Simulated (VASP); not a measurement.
# Ni (Fm-3m) in VASP: a series of runs

The runs below take Ni through single point, with LDA.

Program: VASP 6.6.1. These are calculated values, not measurements. Logs are shortened: lines on timing, memory, paths and dates and some standing lists are left out, and cuts for length are marked.

## 1. The cell of the first run

The structure is cubic, space group Fm-3m (No. 225). The conventional cell has a = 3.421 Å, b = 3.421 Å, c = 3.421 Å, α = 90.00°, β = 90.00°, γ = 90.00°. Within 3.2 Å of Ni (site symmetry m-3m) lie 12 Ni at 2.42 Å.

## 2. Single point, LDA

The input, INCAR:

```
SYSTEM = Ni
PREC = Accurate ; ENCUT = 600
EDIFF = 1E-6 ; ISMEAR = -1
SIGMA = 0.3 ; LREAL = .FALSE.
LASPH = .TRUE. ; NELM = 120
ALGO = Normal ; ISIF = 2
LWAVE = .FALSE. ; LCHARG = .FALSE.
GGA = CA ; NBANDS = 11
GGA_COMPAT = .FALSE.
```

The input, KPOINTS:

```
Automatic mesh
0
G
  16 16 16
  0 0 0
```

The input, POSCAR:

```
Ni
1.0
    0.0000000000      1.7104399105      1.7104399105
    1.7104399105      0.0000000000      1.7104399105
    1.7104399105      1.7104399105      0.0000000000
Ni
1
Direct
    0.0000000000      0.0000000000      0.0000000000
```

Potentials or basis: VASP PAW LDA potentials, release 64 (Ni).

The run is started by

```console
$ cat potpaw_LDA.64/Ni/POTCAR > POTCAR
$ mpirun -np 1 vasp_std > vasp.out
```

OUTCAR:

```text
SYSTEM = Ni
   PREC = Accurate
   ENCUT = 600
   EDIFF = 1E-6
   ISMEAR = -1
   LREAL = .FALSE.
   LASPH = .TRUE.
   NELM = 120
   ISIF = 2
   GGA = CA

 ion  position               nearest neighbor table
   1  0.000  0.000  0.000-

  LATTYP: Found a face centered cubic cell.
 ALAT       =     3.4208798210

  Lattice vectors:

 A1 = (   0.0000000000,   1.7104399105,   1.7104399105)
 A2 = (   1.7104399105,   0.0000000000,   1.7104399105)
 A3 = (   1.7104399105,   1.7104399105,   0.0000000000)

Analysis of symmetry for initial positions (statically):
=====================================================================
 Subroutine PRICEL returns:
 Original cell was already a primitive cell.

 Routine SETGRP: Setting up the symmetry group for a
 face centered cubic supercell.

 Subroutine GETGRP returns: Found 48 space group operations
 (whereof 48 operations were pure point group operations)
 out of a pool of 48 trial point group operations.

The static configuration has the point symmetry O_h .

Analysis of symmetry for dynamics (positions and initial velocities):
=====================================================================
 Subroutine PRICEL returns:
 Original cell was already a primitive cell.

 Routine SETGRP: Setting up the symmetry group for a
 face centered cubic supercell.

 Subroutine GETGRP returns: Found 48 space group operations
 (whereof 48 operations were pure point group operations)
 out of a pool of 48 trial point group operations.

The dynamic configuration has the point symmetry O_h .

 Subroutine INISYM returns: Found 48 space group operations
 (whereof 48 operations are pure point group operations),
 and found     1 'primitive' translations

----------------------------------------------------------------------------------------

                                     Primitive cell

  volume of cell :      10.0081

  direct lattice vectors                    reciprocal lattice vectors
     0.000000000  1.710439911  1.710439911    -0.292322459  0.292322459  0.292322459
     1.710439911  0.000000000  1.710439911     0.292322459 -0.292322459  0.292322459
     1.710439911  1.710439911  0.000000000     0.292322459  0.292322459 -0.292322459

  length of vectors
     2.418927319  2.418927319  2.418927319     0.506317351  0.506317351  0.506317351

  position of ions in fractional coordinates (direct lattice)
     0.000000000  0.000000000  0.000000000

  ion indices of the primitive-cell ions
   primitive index   ion index
                 1           1

----------------------------------------------------------------------------------------

 KPOINTS: Automatic mesh

Automatic generation of k-mesh.
 Grid dimensions read from file:
 generate k-points for:   16   16   16

 Generating k-lattice:

  Cartesian coordinates                     Fractional coordinates (reciprocal lattice)
    -0.018270154  0.018270154  0.018270154     0.062500000  0.000000000  0.000000000
     0.018270154 -0.018270154  0.018270154     0.000000000  0.062500000  0.000000000
     0.018270154  0.018270154 -0.018270154     0.000000000  0.000000000  0.062500000

  Length of vectors
     0.031644834  0.031644834  0.031644834

  Shift w.r.t. Gamma in fractional coordinates (k-lattice)
     0.000000000  0.000000000  0.000000000

 Subroutine IBZKPT returns following result:
 ===========================================

 Found    145 irreducible k-points:

 Following reciprocal coordinates:
            Coordinates               Weight
  0.000000  0.000000  0.000000      1.000000
  0.062500  0.000000  0.000000      8.000000
  0.125000  0.000000  0.000000      8.000000
  0.187500  0.000000  0.000000      8.000000
  0.250000  0.000000  0.000000      8.000000
  0.312500  0.000000  0.000000      8.000000
[... 16 lines left out ...]
 -0.125000  0.062500  0.000000     24.000000
 -0.062500  0.062500  0.000000     12.000000
 [... further k-points ...]
   k-points           NKPTS =    145   k-points in BZ     NKDIM =    145   number of bands    NBANDS=     11
   number of dos      NEDOS =    301   number of ions     NIONS =      1
   total plane-waves  NPLWV =   8000
   dimension x,y,z NGX =    20 NGY =   20 NGZ =   20
   dimension x,y,z NGXF=    40 NGYF=   40 NGZF=   40
   ions per type =               1
   NGX,Y,Z   is equivalent  to a cutoff of  13.75, 13.75, 13.75 a.u.
   NGXF,Y,Z  is equivalent  to a cutoff of  27.49, 27.49, 27.49 a.u.
 SYSTEM =  Ni
   PREC   = accura    normal or accurate (medium, high low for compatibility)
   ISTART =      0    job   : 0-new  1-cont  2-samecut
   ICHARG =      2    charge: 1-file 2-atom 10-const
   ISPIN  =      1    spin polarized calculation?
   LNONCOLLINEAR =      F non collinear calculations
   LSORBIT =      F    spin-orbit coupling
   LASPH  =      T    aspherical Exc in radial PAW
   ENCUT  =  600.0 eV  44.10 Ry    6.64 a.u.   4.83  4.83  4.83*2*pi/ulx,y,z
   NELM   =    120;   NELMIN=  2; NELMDL= -5     # of ELM steps
   EDIFF  = 0.1E-05   stopping-criterion for ELM
   LREAL  =      F    real-space projection
   EDIFFG = 0.1E-04   stopping-criterion for IOM
   NSW    =      0    number of steps for IOM
   IBRION =     -1    ionic relax: 0-MD 1-quasi-New 2-CG
   NFREE  =      0    steps in history (QN), initial steepest desc. (CG)
   ISIF   =      2    stress and relaxation
   ISYM   =      2    0-nonsym 1-usesym 2-fastsym
   POTIM  = 0.5000    time-step for ionic-motion
   TEBEG  =    0.0;   TEEND  =   0.0 temperature during run
   PSTRESS=    0.0 pullay stress
   NELECT =      10.0000    total number of electrons
   NUPDOWN=      -1.0000    fix difference up-down
   EMIN   =  10.00;   EMAX   =-10.00  energy-range for DOS
   EFERMI =   0.00;   METHOD = LEGACY
   ISMEAR =    -1;   SIGMA  =   0.30  broadening in eV -4-tet -1-fermi 0-gaus
   EFERMI_NEDOS =   21; number of points for ismear=-14 and -15
   IALGO  =     38    algorithm
   IMIX   =      4    mixing-type and parameters
     AMIX     =   0.40;   BMIX     =  1.00
     AMIX_MAG =   1.60;   BMIX_MAG =  1.00
  volume/ion in A,a.u.               =      10.01        67.54
  Fermi-wavevector in a.u.,A,eV,Ry     =   1.636655  3.092829 36.445082  2.678638
  Thomas-Fermi vector in A             =   2.727925
   LORBIT       =      0    0 simple, 1 ext, 2 COOP (PROOUT), +10 PAW based schemes
   GGA     = CA    functional components
   LHFCALC =     F    Hartree Fock is set to
   AEXX    =    0.0000 exact exchange contribution
   IVDW    =     0    specifies the selected vdW correction
   LEPSILON=     F    determine dielectric tensor
   LRPA    =     F    only Hartree local field effects (RPA)
 non-spin polarized calculation
  energy-cutoff  :      600.00
  volume of cell :       10.01
 maximum number of plane-waves:       343
   NGX =  9   NGY =  9   NGZ =  9

 number of electron      10.0000000 magnetization

 number of electron       9.9999994 magnetization

 Free energy of the ion-electron system (eV)
  ---------------------------------------------------
  ext. energy  EPLUGINS =         0.00000000
  ---------------------------------------------------
  free energy    TOTEN  =        -6.82608071 eV

  energy without entropy =       -6.38266147  energy(sigma->0) =       -6.60437109

 E-fermi :  10.3098     XC(G=0): -14.1170

 val. band max:       10.2789935306   @ k =   0.5000   0.4375   0.0000
 cond. band min:      10.3177815831   @ k =   0.5000   0.5000   0.0000
 fundamental gap:      0.0387880525
 Fermi energy:        10.3098055065

 k-point     1 :       0.0000    0.0000    0.0000
  band No.  band energies     occupation
      1       0.7162      2.00000
      2       8.0096      1.99906
      3       8.0096      1.99906
      4       8.0096      1.99906
      5       9.2729      1.93885
      6       9.2729      1.93885
      7      34.7466      0.00000
      8      39.1942      0.00000
      9      39.1942      0.00000
     10      39.1942      0.00000
     11      42.5365      0.00000

 k-point     2 :       0.0625    0.0000    0.0000
  band No.  band energies     occupation
      1       0.8790      2.00000
      2       7.9616      1.99920
      3       8.0490      1.99893
      4       8.0490      1.99893
      5       9.2555      1.94219
      6       9.2555      1.94219
      7      34.3350      0.00000
      8      37.3288      0.00000
      9      38.8806      0.00000
     10      38.8806      0.00000
     11      43.0143      0.00000

 k-point     3 :       0.1250    0.0000    0.0000
  band No.  band energies     occupation
      1       1.3578      2.00000
      2       7.8347      1.99948
      3       8.1471      1.99852
      4       8.1471      1.99852
      5       9.2234      1.94790
      6       9.2234      1.94790
      7      32.1653      0.00000
      8      35.9999      0.00000
      9      38.2689      0.00000
     10      38.2689      0.00000
     11      43.4756      0.00000

 k-point     4 :       0.1875    0.0000    0.0000
  band No.  band energies     occupation
      1       2.1185      2.00000
      2       7.6804      1.99969
      3       8.2377      1.99800
      4       8.2377      1.99800
      5       9.2404      1.94494
      6       9.2404      1.94494
      7      28.9503      0.00000
      8      35.5185      0.00000
      9      37.6760      0.00000
     10      37.6760      0.00000
     11      43.4922      0.00000

 k-point     5 :       0.2500    0.0000    0.0000
  band No.  band energies     occupation
      1       3.0823      2.00000
      2       7.5918      1.99977
      3       8.2418      1.99797
      4       8.2418      1.99797
      5       9.3778      1.91433
      6       9.3778      1.91433
      7      25.6991      0.00000
      8      34.9651      0.00000
      9      37.1911      0.00000
     10      37.1911      0.00000
     11      42.8693      0.00000
[... 211 lines left out ...]
 k-point    21 :      -0.2500    0.0625    0.0000
  band No.  band energies     occupation
      1       3.5471      2.00000
      2       7.5265      1.99981
      3       8.1983      1.99825
      4       8.2843      1.99766
      5       9.2605      1.94125
      6       9.7040      1.76562
      7      24.7524      0.00000
      8      32.8719      0.00000
      9      36.6227      0.00000
     10      39.4012      0.00000
     11      40.7388      0.00000

 k-point    22 :      -0.1875    0.0625    0.0000
  band No.  band energies     occupation
      1       2.5551      2.00000
      2       7.5761      1.99978
      3       8.2557      1.99788
      4       8.3134      1.99743
      5       9.0876      1.96655
      6       9.4658      1.88677
      7      27.9591      0.00000
      8      33.3481      0.00000
      9      37.3943      0.00000
     10      39.7311      0.00000
     11      41.6347      0.00000

 k-point    23 :      -0.1250    0.0625    0.0000
  band No.  band energies     occupation
      1       1.7210      2.00000
      2       7.7263      1.99964
      3       8.2203      1.99811
      4       8.2231      1.99810
      5       9.0874      1.96657
      6       9.3374      1.92473
      7      31.2121      0.00000
      8      34.0245      0.00000
      9      37.7588      0.00000
     10      39.9761      0.00000
     11      41.8587      0.00000

 k-point    24 :      -0.0625    0.0625    0.0000
  band No.  band energies     occupation
      1       1.1472      2.00000
      2       7.8749      1.99940
      3       8.1063      1.99871
      4       8.1255      1.99862
      5       9.1730      1.95578
      6       9.2904      1.93529
      7      33.6045      0.00000
      8      35.5541      0.00000
      9      37.8400      0.00000
     10      39.8046      0.00000
     11      42.5973      0.00000

 [... further k-points ...]
[... 5 lines left out ...]
  --------------------------------------------------------------------------------------
  -------------------------------------------------------------------------------------
  Total        0.1704162      0.1704162      0.1704162      0.0000000      0.0000000     -0.0000000
  in kB       27.2814851     27.2814851     27.2814851      0.0000000      0.0000000     -0.0000000
  external PRESSURE =      27.2814851 kB  Pullay stress =       0.0000000 kB

 VOLUME and BASIS-vectors are now :
 -----------------------------------------------------------------------------
  energy-cutoff  :      600.00
  volume of cell :       10.01
      direct lattice vectors                 reciprocal lattice vectors
     0.000000000  1.710439911  1.710439911    -0.292322459  0.292322459  0.292322459
     1.710439911  0.000000000  1.710439911     0.292322459 -0.292322459  0.292322459
     1.710439911  1.710439911  0.000000000     0.292322459  0.292322459 -0.292322459

 POSITION                                       TOTAL-FORCE (eV/Angst)
 -----------------------------------------------------------------------------------
      0.00000      0.00000      0.00000        -0.000000      0.000000      0.000000
 -----------------------------------------------------------------------------------
    total drift:                                0.000000      0.000000      0.000000

  FREE ENERGIE OF THE ION-ELECTRON SYSTEM (eV)
  ---------------------------------------------------
  free  energy   TOTEN  =        -6.8260807082 eV

  energy  without entropy=       -6.3826614663  energy(sigma->0) =       -6.60437109
```

Wall time 27 s (1 thread of Intel Xeon 8259CL, shared host); peak memory 0.13 GiB.

What came out:

| Item | Value |
| --- | --- |
| Free energy | -6.8261 eV |
| Pressure | 2.7 GPa |
| Band gap on the k mesh | zero (band 5 reaches 10.32 eV, above the bottom of band 6 at 9.22 eV) |

Levels at points of the mesh, in eV from the Fermi level:
```
           k point  band 2  band 3  band 4  band 5  band 6  band 7  band 8  band 9
(0.00, 0.00, 0.00)   -2.30   -2.30   -2.30   -1.04   -1.04   24.44   28.88   28.88
(0.50, 0.00, 0.00)   -2.35   -2.35   -0.43   -0.20   -0.20    6.50   22.91   26.07
(0.50, 0.50, 0.00)   -4.37   -0.21    0.01    0.01    2.50   10.15   15.56   15.56
```

Caveat: the run has no spin polarisation. Spin polarisation is off, so any magnetic state and its effect on volume and gap are missing.

## 3. Single point, LDA

The input, INCAR:

```
ALGO = Normal
EDIFF = 1E-6
ENCUT = 600
GGA_COMPAT = F
ISIF = 2
ISMEAR = -1
LASPH = T
LCHARG = F
LREAL = F
LWAVE = F
NBANDS = 11
NELM = 120
PREC = Accurate
SIGMA = 0.6
```

The input, KPOINTS:

```
k-points
0
Gamma
  16 16 16
```

POSCAR is that of step 2.

Potentials or basis: VASP PAW LDA potentials, release 64 (Ni).

The run is started by

```console
$ cat potpaw_LDA.64/Ni/POTCAR > POTCAR
$ mpirun -np 1 vasp_std > vasp.out
```

Run time: 27 s. Hardware: 1 thread of Intel Xeon 8259CL, shared host; peak memory 0.13 GiB.

It converged, with:

```
Free energy            : -7.3864 eV
Pressure               : 9.8 GPa
Band gap on the k mesh : zero (band 5 reaches 10.29 eV, above the bottom of band 6 at 9.19 eV)
```

Levels at points of the mesh, in eV from the Fermi level:
| k point | band 1 | band 2 | band 3 | band 4 | band 5 | band 6 | band 7 | band 8 | band 9 | band 10 |
| --- | --- | --- | --- | --- | --- | --- | --- | --- | --- | --- |
| (0.00, 0.00, 0.00) | -9.90 | -2.64 | -2.64 | -2.64 | -1.39 | -1.39 | 24.13 | 28.57 | 28.57 | 28.57 |
| (0.50, 0.00, 0.00) | -5.44 | -2.69 | -2.69 | -0.74 | -0.54 | -0.54 | 6.17 | 22.60 | 25.75 | 25.75 |
| (0.50, 0.50, 0.00) | -5.34 | -4.71 | -0.56 | -0.33 | -0.33 | 2.19 | 9.82 | 15.25 | 15.25 | 20.67 |

Caveat: the run has no spin polarisation. Spin polarisation is off, so any magnetic state and its effect on volume and gap are missing.

## 4. Single point, LDA, collinear spin, ferromagnetic start (volume scaled by 1.04)

The input, INCAR:

```
  PREC = Accurate
  ENCUT = 520
  EDIFF = 1E-6
  ISMEAR = -1
  SIGMA = 0.05
  LREAL = F
  LASPH = T
  NELM = 150
  ALGO = Normal
  ISIF = 2
  LWAVE = F
  LCHARG = F
  ISPIN = 2
  MAGMOM = 0.607
  LORBIT = 11
  LMAXMIX = 4
  NBANDS = 15
```

The input, KPOINTS:

```
Automatic mesh
0
Gamma
  26 26 26
```

The input, POSCAR:

```
Ni
1.0
    0.0000000000      1.7349991894      1.7349991894
    1.7349991894      0.0000000000      1.7349991894
    1.7349991894      1.7349991894      0.0000000000
Ni
1
Direct
    0.0000000000      0.0000000000      0.0000000000
```

The run is started by

```console
$ cat potpaw_LDA.64/Ni/POTCAR > POTCAR
$ mpirun -np 1 vasp_std > vasp.out
```

It took 60 s on 1 thread of Intel Xeon 6975P-C (Granite Rapids), shared host; peak memory 0.22 GiB.

The run converged. Its results:

```
Free energy                                           : -6.5739 eV
Pressure                                              : -9.4 GPa
Net moment                                            : 0.57 μB per cell
Site moments                                          : Ni +0.58 μB
Valence electrons inside the program's atomic spheres : Ni 9.39
```

Levels at points of the mesh, in eV from the Fermi level:
Spin up:
| k point | band 3 | band 4 | band 5 | band 6 | band 7 | band 8 |
| --- | --- | --- | --- | --- | --- | --- |
| (0.00, 0.00, 0.00) | -2.43 | -2.43 | -1.21 | -1.21 | 24.13 | 28.21 |
| (0.50, 0.00, 0.00) | -2.44 | -0.48 | -0.48 | -0.32 | 6.03 | 22.63 |
| (0.50, 0.50, 0.00) | -0.45 | -0.31 | -0.31 | 2.48 | 9.66 | 15.16 |
Spin down:
```csv
k point,band 3,band 4,band 5,band 6,band 7,band 8
"(0.00, 0.00, 0.00)",-1.85,-1.85,-0.67,-0.67,24.12,28.25
"(0.50, 0.00, 0.00)",-1.91,-0.29,0.15,0.15,6.39,22.61
"(0.50, 0.50, 0.00)",0.12,0.36,0.36,2.53,9.93,15.23
```

## 5. Summary

| spin | cell | k mesh | cutoff (eV) | smearing | gap on the mesh (eV) | pressure (GPa) |
| --- | --- | --- | --- | --- | --- | --- |
| off | a = 2.419 Å, angles 60.0°, 1 atom | 16 × 16 × 16 | 600 | fermi-dirac 0.3 eV | none | 2.7 |
| off | a = 2.419 Å, angles 60.0°, 1 atom | 16 × 16 × 16 | 600 | fermi-dirac 0.6 eV | none | 9.8 |
| collinear, ferromagnetic start | a = 2.454 Å, angles 60.0°, 1 atom | 26 × 26 × 26 | 520 | fermi-dirac 0.05 eV | none | -9.4 |

Alike in all rows: task single point; level LDA; potentials or basis VASP PAW LDA potentials, release 64 (Ni).

Absolute energies hang on the potentials; compare differences alone.
